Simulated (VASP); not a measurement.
# BN (P6_3mc) in VASP: G0W0 quasiparticle levels with r2SCAN

Aim: the G0W0 quasiparticle levels of BN with r2SCAN.

All numbers are computed with VASP 6.6.1; they aren't measurements. Logs are shortened: lines on timing, memory, paths and dates and some standing lists are left out, and cuts for length are marked.

### Step 1. The cell of the first run

It takes space group P6_3mc (No. 186, hexagonal). Conventional cell: a = 2.544 Å, b = 2.544 Å, c = 4.208 Å, α = 90.00°, β = 90.00°, γ = 120.00°. B (site symmetry 3m) has 4 N at 1.56 to 1.58 Å within 2.1 Å. Within 2.1 Å of N (site symmetry 3m) lie 4 B at 1.56 to 1.58 Å.

### Step 2. G0W0 quasiparticle levels, r2SCAN

POSCAR

```
BN
1.0
    2.5439493101      0.0000000000      0.0000000000
   -1.2719746550      2.2031247285      0.0000000000
    0.0000000000      0.0000000000      4.2078167837
B N
2 2
Direct
    0.6666666667      0.3333333333      0.0002035745
    0.3333333333      0.6666666667      0.5002035745
    0.6666666667      0.3333333333      0.3747964255
    0.3333333333      0.6666666667      0.8747964255
```

INCAR.step1

```
ALGO     = Normal         # electronic algorithm
EDIFF    = 1E-8           # SCF threshold, eV
ENCUT    = 500            # plane-wave cutoff, eV
ISMEAR   = 0              # smearing method
LASPH    = True           # aspherical terms in the spheres
LCHARG   = False          # write CHGCAR
LMIXTAU  = True         
LREAL    = False          # projectors in reciprocal space
LWAVE    = True           # write WAVECAR
METAGGA  = R2SCAN         # meta-GGA
NELM     = 100            # most SCF steps
PREC     = Accurate       # precision mode
SIGMA    = 0.01           # smearing width, eV
```

INCAR.step2

```
ALGO     = Exact          # electronic algorithm
EDIFF    = 1E-8           # SCF threshold, eV
ENCUT    = 500            # plane-wave cutoff, eV
ISMEAR   = 0              # smearing method
ISTART   = 1            
LASPH    = True           # aspherical terms in the spheres
LCHARG   = False          # write CHGCAR
LMIXTAU  = True         
LOPTICS  = True           # frequency-dependent dielectric function
LREAL    = False          # projectors in reciprocal space
LWAVE    = True           # write WAVECAR
METAGGA  = R2SCAN         # meta-GGA
NBANDS   = 69             # bands
NELM     = 1              # most SCF steps
PREC     = Accurate       # precision mode
SIGMA    = 0.01           # smearing width, eV
```

INCAR.step3

```
ALGO     = EVGW0          # electronic algorithm
EDIFF    = 1E-8           # SCF threshold, eV
ENCUT    = 500            # plane-wave cutoff, eV
ENCUTGW  = 200.0          # cutoff of the response function
ISMEAR   = 0              # smearing method
ISTART   = 1            
LASPH    = True           # aspherical terms in the spheres
LCHARG   = False          # write CHGCAR
LMIXTAU  = True         
LREAL    = False          # projectors in reciprocal space
LWAVE    = False          # write WAVECAR
METAGGA  = R2SCAN         # meta-GGA
NBANDS   = 69             # bands
NBANDSGW = 16           
NELMGW   = 1            
NOMEGA   = 96             # frequency points
OMEGAMAX = 20           
PREC     = Accurate       # precision mode
PRECFOCK = Fast         
SIGMA    = 0.01           # smearing width, eV
```

KPOINTS

```
k-points
0
Gamma
  6 6 4
```

Potentials or basis: VASP PAW PBE potentials, release 64 (B_GW, N_GW).

Command:

```
$ cat potpaw_PBE.64/B_GW/POTCAR potpaw_PBE.64/N_GW/POTCAR > POTCAR
$ cp INCAR.step1 INCAR
$ mpirun -np 1 vasp_std > vasp.out
$ cp INCAR.step2 INCAR
$ mpirun -np 1 vasp_std > vasp.out
$ cp INCAR.step3 INCAR
$ mpirun -np 1 vasp_std > vasp.out
```

OUTCAR:

```text
EDIFF = 1E-8
   ENCUT = 500
   ENCUTGW = 200.0
   ISMEAR = 0
   ISTART = 1
   LASPH = True
   LREAL = False
   METAGGA = R2SCAN
   NELMGW = 1
   PREC = Accurate
   PRECFOCK = Fast

 ion  position               nearest neighbor table
   1  0.667  0.333  0.000-   4 1.56   4 1.56   4 1.56   3 1.58
   2  0.333  0.667  0.500-   3 1.56   3 1.56   3 1.56   4 1.58
   3  0.667  0.333  0.375-   2 1.56   2 1.56   2 1.56   1 1.58
   4  0.333  0.667  0.875-   1 1.56   1 1.56   1 1.56   2 1.58

  LATTYP: Found a hexagonal cell.
 ALAT       =     2.5439493101
 C/A-ratio  =     1.6540489887

  Lattice vectors:

 A1 = (   2.5439493101,   0.0000000000,   0.0000000000)
 A2 = (  -1.2719746550,   2.2031247285,   0.0000000000)
 A3 = (   0.0000000000,   0.0000000000,   4.2078167837)

Analysis of symmetry for initial positions (statically):
=====================================================================
 Subroutine PRICEL returns:
 Original cell was already a primitive cell.

 Routine SETGRP: Setting up the symmetry group for a
 hexagonal supercell.

 Subroutine GETGRP returns: Found 12 space group operations
 (whereof  6 operations were pure point group operations)
 out of a pool of 24 trial point group operations.

The static configuration has the point symmetry C_3v.
 The point group associated with its full space group is C_6v.

Analysis of symmetry for dynamics (positions and initial velocities):
=====================================================================
 Subroutine PRICEL returns:
 Original cell was already a primitive cell.

 Routine SETGRP: Setting up the symmetry group for a
 hexagonal supercell.

 Subroutine GETGRP returns: Found 12 space group operations
 (whereof  6 operations were pure point group operations)
 out of a pool of 24 trial point group operations.

The dynamic configuration has the point symmetry C_3v.
 The point group associated with its full space group is C_6v.

 Subroutine INISYM returns: Found 12 space group operations
 (whereof  6 operations are pure point group operations),
 and found     1 'primitive' translations

----------------------------------------------------------------------------------------

                                     Primitive cell

  volume of cell :      23.5833

  direct lattice vectors                    reciprocal lattice vectors
     2.543949310  0.000000000  0.000000000     0.393089593  0.226950383  0.000000000
    -1.271974655  2.203124729  0.000000000     0.000000000  0.453900765  0.000000000
     0.000000000  0.000000000  4.207816784     0.000000000  0.000000000  0.237652933

  length of vectors
     2.543949310  2.543949310  4.207816784     0.453900765  0.453900765  0.237652933

  position of ions in fractional coordinates (direct lattice)
     0.666666667  0.333333333  0.000203574
     0.333333333  0.666666667  0.500203574
     0.666666667  0.333333333  0.374796426
     0.333333333  0.666666667  0.874796426

  ion indices of the primitive-cell ions
   primitive index   ion index
                 1           1
                 2           2
                 3           3
                 4           4

----------------------------------------------------------------------------------------

 KPOINTS: k-points

Automatic generation of k-mesh.
 Grid dimensions read from file:
 generate k-points for:    6    6    4

 Generating k-lattice:

  Cartesian coordinates                     Fractional coordinates (reciprocal lattice)
     0.065514932  0.037825064  0.000000000     0.166666667 -0.000000000  0.000000000
     0.000000000  0.075650128  0.000000000     0.000000000  0.166666667  0.000000000
     0.000000000  0.000000000  0.059413233     0.000000000  0.000000000  0.250000000

  Length of vectors
     0.075650128  0.075650128  0.059413233

  Shift w.r.t. Gamma in fractional coordinates (k-lattice)
     0.000000000  0.000000000  0.000000000

 Subroutine IBZKPT returns following result:
 ===========================================

 Found     21 irreducible k-points:

 Following reciprocal coordinates:
            Coordinates               Weight
  0.000000  0.000000  0.000000      1.000000
  0.166667  0.000000  0.000000      6.000000
  0.333333 -0.000000  0.000000      6.000000
  0.500000 -0.000000  0.000000      3.000000
  0.166667  0.166667  0.000000      6.000000
  0.333333  0.166667  0.000000     12.000000
[... 13 lines left out ...]
  0.333333  0.166667  0.500000     12.000000
  0.333333  0.333333  0.500000      2.000000
   k-points           NKPTS =     21   k-points in BZ     NKDIM =    144   number of bands    NBANDS=     69
   number of dos      NEDOS =    301   number of ions     NIONS =      4
   total plane-waves  NPLWV =  12800
   dimension x,y,z NGX =    20 NGY =   20 NGZ =   32
   dimension x,y,z NGXF=    40 NGYF=   40 NGZF=   64
   ions per type =               2   2
   NGX,Y,Z   is equivalent  to a cutoff of  13.07, 13.07, 12.64 a.u.
   NGXF,Y,Z  is equivalent  to a cutoff of  26.14, 26.14, 25.29 a.u.
 SYSTEM =  unknown system
   PREC   = accura    normal or accurate (medium, high low for compatibility)
   ISTART =      1    job   : 0-new  1-cont  2-samecut
   ICHARG =      0    charge: 1-file 2-atom 10-const
   ISPIN  =      1    spin polarized calculation?
   LNONCOLLINEAR =      F non collinear calculations
   LSORBIT =      F    spin-orbit coupling
   LASPH  =      T    aspherical Exc in radial PAW
   ENCUT  =  500.0 eV  36.75 Ry    6.06 a.u.   4.64  4.64  7.67*2*pi/ulx,y,z
   NELM   =     60;   NELMIN=  2; NELMDL=  0     # of ELM steps
   EDIFF  = 0.1E-07   stopping-criterion for ELM
   LREAL  =      F    real-space projection
   EDIFFG = 0.1E-06   stopping-criterion for IOM
   NSW    =      0    number of steps for IOM
   IBRION =     -1    ionic relax: 0-MD 1-quasi-New 2-CG
   NFREE  =      0    steps in history (QN), initial steepest desc. (CG)
   ISIF   =      0    stress and relaxation
   ISYM   =      3    0-nonsym 1-usesym 2-fastsym
   POTIM  = 0.5000    time-step for ionic-motion
   TEBEG  =    0.0;   TEEND  =   0.0 temperature during run
   PSTRESS=    0.0 pullay stress
   NELECT =      16.0000    total number of electrons
   NUPDOWN=      -1.0000    fix difference up-down
   EMIN   =  10.00;   EMAX   =-10.00  energy-range for DOS
   EFERMI =   0.00;   METHOD = LEGACY
   ISMEAR =     0;   SIGMA  =   0.01  broadening in eV -4-tet -1-fermi 0-gaus
   EFERMI_NEDOS =   21; number of points for ismear=-14 and -15
   IALGO  =     38    algorithm
   IMIX   =      4    mixing-type and parameters
     AMIX     =   0.40;   BMIX     =  1.00
     AMIX_MAG =   1.60;   BMIX_MAG =  1.00
  volume/ion in A,a.u.               =       5.90        39.79
  Fermi-wavevector in a.u.,A,eV,Ry     =   1.438512  2.718393 28.154749  2.069316
  Thomas-Fermi vector in A             =   2.557470
   LORBIT       =      0    0 simple, 1 ext, 2 COOP (PROOUT), +10 PAW based schemes
   METAGGA = R2SCAN    functional components
   LHFCALC =     T    Hartree Fock is set to
   PRECFOCK=fast      Normal, Fast or Accurate (Low or Medium for compatibility)
   ENCUT4O =  -1.0   cutoff for four orbital integrals eV
   NKREDX  =     1    reduce k-point grid by
   NKREDY  =     1    reduce k-point grid by
   NKREDZ  =     1    reduce k-point grid by
   AEXX    =    1.0000 exact exchange contribution
   HFSCREEN=    0.0000 screening length (either q_TF or 0.3 A-1)
   HFSCREENC=   0.0000 screening length for correlation (either q_TF or 0.3 A-1)
   ENCUTFOCK=  -1.0 apply spherical cutoff to Coloumb kernel
   IVDW    =     0    specifies the selected vdW correction
   LEPSILON=     F    determine dielectric tensor
   LRPA    =     F    only Hartree local field effects (RPA)
   LRPAFORCE           =     F    calculate RPA forces
   ENCUTGW             = 200.0    cutoff for response function in eV
   ENCUTGWSOFT         = 160.0    soft cutoff for Coulomb kernel in GW response function in eV
   ENCUTLF             =  -1.0    cutoff for local field effects
   NELMGW              =     1    number of iterations in solving QP/BSE equation
   NELMHF              =     1    number of iterations in the inner HF iteration
   NKREDLFX            =     1    NKREDLFY  =   1   NKREDLFZ  =   1
 non-spin polarized calculation
 Gauss-broadening in eV      SIGMA  =   0.01
  energy-cutoff  :      500.00
  volume of cell :       23.58
 maximum number of plane-waves:       609
 NGX is ok and might be reduce to    20
  NGX = 12; NGY = 12; NGZ = 20
   NGX =  9   NGY =  9   NGZ = 15
 maximum number of plane-waves:       162

 QP shifts <psi_nk| G(iteration)W_0 |psi_nk>: iteration 1
 for sc-GW calculations column KS-energies equals QP-energies in previous step
 and V_xc(KS)=  KS-energies - (<T + V_ion + V_H > + <T+V_H+V_ion>^1  + <V_x>^1)

 k-point   1 :       0.0000    0.0000    0.0000
  band No.  KS-energies  QP-energies   sigma(KS)   V_xc(KS)     V^pw_x(r,r')   Z            occupation Imag(sigma)

      1     -14.0362     -15.0047     -18.1066     -16.8947     -26.6646       0.7991       2.0000       1.3831
      2      -9.7892     -10.4081     -18.9507     -18.1488     -26.9142       0.7717       2.0000       0.8180
      3      -3.8754      -5.0066     -16.5835     -15.1085     -21.7453       0.7670       2.0000       0.1082
      4       5.2631       4.5551     -18.5729     -17.7180     -21.7240       0.8281       2.0000       0.0257
      5       5.2631       4.5551     -18.5729     -17.7180     -21.7240       0.8281       2.0000       0.0257
      6       7.2112       6.6683     -19.0853     -18.4361     -21.8198       0.8363       2.0000       0.0211
[... 8 lines left out ...]
     15      20.2674      21.5395     -12.3278     -13.8578      -6.9250       0.8314       0.0000      -0.0502
     16      24.9320      26.0474     -13.9017     -15.3270      -7.2789       0.7826       0.0000      -0.1053

 k-point   2 :       0.1667    0.0000    0.0000
  band No.  KS-energies  QP-energies   sigma(KS)   V_xc(KS)     V^pw_x(r,r')   Z            occupation Imag(sigma)

      1     -13.4144     -14.3184     -18.1231     -16.9796     -26.5938       0.7905       2.0000       1.3017
      2      -9.3270      -9.9333     -19.0646     -18.2715     -26.9194       0.7646       2.0000       0.7377
      3      -3.2586      -4.3936     -16.6666     -15.2015     -21.6420       0.7747       2.0000       0.0907
      4       2.7915       1.9012     -17.9632     -16.8765     -21.5566       0.8192       2.0000       0.0330
      5       4.2756       3.4998     -18.2477     -17.3089     -21.5519       0.8263       2.0000       0.0279
      6       5.3818       4.6898     -18.8120     -17.9762     -21.9961       0.8279       2.0000       0.0260
[... 8 lines left out ...]
     15      21.9791      23.2760     -12.7138     -14.2990      -6.9268       0.8182       0.0000      -0.0605
     16      23.8697      24.8130     -12.6294     -13.7928      -6.6915       0.8108       0.0000      -0.0774

 k-point   3 :       0.3333   -0.0000    0.0000
  band No.  KS-energies  QP-energies   sigma(KS)   V_xc(KS)     V^pw_x(r,r')   Z            occupation Imag(sigma)

      1     -11.6635     -12.4311     -18.2876     -17.3129     -26.4911       0.7874       2.0000       1.0485
      2      -8.3460      -8.9184     -19.3799     -18.6237     -27.0194       0.7570       2.0000       0.5996
      3      -1.5439      -2.6520     -16.9186     -15.5203     -21.4161       0.7925       2.0000       0.0627
      4      -1.1031      -2.2016     -17.3020     -15.9175     -21.8177       0.7934       2.0000       0.0592
      5       1.6608       0.7220     -18.2744     -17.1165     -22.3034       0.8108       2.0000       0.0416
      6       2.8439       1.9799     -17.9657     -16.9123     -21.5605       0.8202       2.0000       0.0322
[... 334 lines left out ...]
      1      -9.1904      -9.8111     -18.9694     -18.1561     -26.7339       0.7631       2.0000       0.6993
      2      -9.1904      -9.8111     -18.9694     -18.1561     -26.7339       0.7631       2.0000       0.6993
      3      -2.0151      -3.1254     -17.3042     -15.8897     -22.1019       0.7849       2.0000       0.0722
      4      -2.0151      -3.1254     -17.3042     -15.8897     -22.1019       0.7849       2.0000       0.0722
      5       1.6892       0.7386     -17.5088     -16.3431     -21.2577       0.8155       2.0000       0.0381
      6       1.6892       0.7386     -17.5088     -16.3431     -21.2577       0.8155       2.0000       0.0381
[... 8 lines left out ...]
     15      24.8700      26.1283     -13.6365     -15.2291      -7.0881       0.7901       0.0000      -0.0987
     16      24.8700      26.1283     -13.6365     -15.2291      -7.0881       0.7901       0.0000      -0.0987

 k-point  21 :       0.3333    0.3333    0.5000
  band No.  KS-energies  QP-energies   sigma(KS)   V_xc(KS)     V^pw_x(r,r')   Z            occupation Imag(sigma)

      1      -8.4551      -9.0226     -19.3542     -18.6016     -27.0177       0.7541       2.0000       0.6132
      2      -8.4551      -9.0226     -19.3542     -18.6016     -27.0177       0.7541       2.0000       0.6132
      3      -1.7826      -2.9239     -17.4043     -15.9547     -22.1753       0.7874       2.0000       0.0685
      4      -1.7826      -2.9239     -17.4043     -15.9547     -22.1753       0.7874       2.0000       0.0685
      5      -0.5256      -1.5906     -16.7506     -15.4262     -20.8784       0.8042       2.0000       0.0513
      6      -0.5256      -1.5906     -16.7506     -15.4262     -20.8784       0.8042       2.0000       0.0513
[... 8 lines left out ...]
     15      25.3599      26.6185     -13.7177     -15.3284      -6.9189       0.7814       0.0000      -0.1127
     16      25.3599      26.6185     -13.7177     -15.3284      -6.9189       0.7814       0.0000      -0.1127
```

It took 2.7 min on 1 thread of Intel Xeon 6975P-C (Granite Rapids), shared host; peak memory 0.36 GiB.

What came out:

```yaml
Quasiparticle_gap: 6.87 eV
Least_direct_quasiparticle_gap: 10.49 eV
Band_gap_of_the_starting_levels_on_the_mesh: 5.73 eV
Least_direct_gap_of_the_starting_levels_on_the_mesh: 9.00 eV
```

Caveat: the k points lie up to 0.48 Å⁻¹ apart; bands, screening cutoff and mesh are small and nothing is extrapolated, so the quasiparticle values aren't converged.
